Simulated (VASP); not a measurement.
The system is CuO.

```
Cu O
1.0
     2.34185   -1.71130    0.00000
     2.34185    1.71130    0.00000
    -0.85003    0.00000    5.05787
Cu O
2 2
Direct
  0.00000 0.50000 0.00000
  0.50000 0.00000 0.50000
  0.58160 0.41840 0.25000
  0.41840 0.58160 0.75000
```

Base run:

- Program: VASP 6.6.1
- Functional: PBEsol
- Potentials or basis: VASP PAW PBE potentials, release 64 (Cu, O)
- Cutoff: 600 eV
- k mesh: 8 × 8 × 5
- Occupations: gaussian, width 0.05 eV
- Spin: collinear spin
- Starting moments: [1.0, 1.0, 0.0, 0.0] μB
- Hubbard terms: Cu d U = 6.0 eV

Its results: band gap on the k mesh 0.53 eV (least direct gap 0.60 eV); pressure -5.4 GPa; largest force 0.118 eV/Å.

Problem. The run is repeated on the same cell with these changes: spin from collinear spin to no spin polarisation; further incar settings from ALGO = Normal; EDIFF = 1e-06; NBANDS = 29 to ALGO = Normal; EDIFF = 1e-06; NBANDS = 25. What comes out?

Solution. Band gap on the k mesh zero (bands 17 and 18 overlap by 0.63 eV); pressure -7.0 GPa; largest force 0.284 eV/Å.

Caveats: the cell stands under tension; the PAW data sets were made with another functional, which shifts forces and pressure a little; semilocal functionals underestimate gaps, and a narrow one can read as zero (at least some runs); U without spin polarisation on a metal has little footing (at least some runs).

A k mesh can miss the band edges.

Timing: of two timed runs behind this (PBEsol+U single point; inputs of 4 atoms), the shorter needed 2.5 min of wall time and the longer 5.8 min, on one MPI rank of virtual AMD Turin. Launch command: `mpirun -np 1 vasp_std > vasp.out`. The hosts were shared with other jobs.
